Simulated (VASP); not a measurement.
Wanted: the native input for a VASP 6.6.1 run.

```yaml
Task: single point
Functional: r2SCAN
Potentials_or_basis: VASP PAW PBE potentials, release 64 (Ge_d, S)
Cutoff: 550 eV
k_mesh: 4 × 8 × 6
Occupations: gaussian, width 0.02 eV
Spin: no spin polarisation
Dipole_correction: no
Further_INCAR_settings: ALGO = Normal; EDIFF = 1e-06; NBANDS = 50
```

Crystal: GeS.

```
Ge S
1.0
    11.01236    0.00000    0.00000
     0.00000    3.58568    0.00000
     0.00000    0.00000    4.61140
Ge S
4 4
Cartesian
  1.4391 0.8964 0.6418
  4.0670 2.6893 2.9475
  6.9453 0.8964 1.6639
  9.5732 2.6893 3.9696
  9.2813 0.8964 2.3682
  7.2372 2.6893 0.0625
  3.7751 0.8964 4.5489
  1.7310 2.6893 2.2432
```

The input as run:

POSCAR

```
GeS
1.0
   11.0123605634      0.0000000000      0.0000000000
    0.0000000000      3.5856800592      0.0000000000
    0.0000000000      0.0000000000      4.6113970735
Ge S
4 4
Direct
    0.1306845244      0.2500000000      0.1391677538
    0.3693154756      0.7500000000      0.6391677538
    0.6306845244      0.2500000000      0.3608322462
    0.8693154756      0.7500000000      0.8608322462
    0.8428086005      0.2500000000      0.5135464742
    0.6571913995      0.7500000000      0.0135464742
    0.3428086005      0.2500000000      0.9864535258
    0.1571913995      0.7500000000      0.4864535258
```

INCAR.step1

```
  ALGO = Normal
  EDIFF = 1E-5
  ENCUT = 550
  GGA = PE
  GGA_COMPAT = F
  ISMEAR = 0
  LASPH = T
  LCHARG = F
  LREAL = F
  LWAVE = T
  NBANDS = 50
  NELM = 120
  PREC = Accurate
  SIGMA = 0.02
```

INCAR.step2

```
  ALGO = Normal
  EDIFF = 1E-6
  ENCUT = 550
  GGA_COMPAT = F
  ISIF = 2
  ISMEAR = 0
  ISTART = 1
  LASPH = T
  LCHARG = T
  LELF = T
  LMIXTAU = T
  LREAL = F
  LVHAR = T
  LWAVE = F
  METAGGA = R2SCAN
  NBANDS = 50
  NELM = 120
  PREC = Accurate
  SIGMA = 0.02
```

KPOINTS

```
k-points
0
Gamma
  4 8 6
```

Potentials or basis: VASP PAW PBE potentials, release 64 (Ge_d, S).

The run is started by

```bash
$ cat potpaw_PBE.64/Ge_d/POTCAR potpaw_PBE.64/S/POTCAR > POTCAR
$ cp INCAR.step1 INCAR
$ mpirun -np 1 vasp_std > vasp.out
$ cp INCAR.step2 INCAR
$ mpirun -np 1 vasp_std > vasp.out
```

Results of the run:

| Item | Value |
| --- | --- |
| Pressure | -0.5 GPa |
| Largest force | 0.013 eV/Å |
| Band gap on the k mesh | 1.40 eV |

Caveat: the PAW data sets were made with another functional, which shifts forces and pressure a little.

Run time: 58 min on 1 thread of Oxide Virtual Turin-like Processor, with other jobs on the host, peak memory 0.56 GiB.
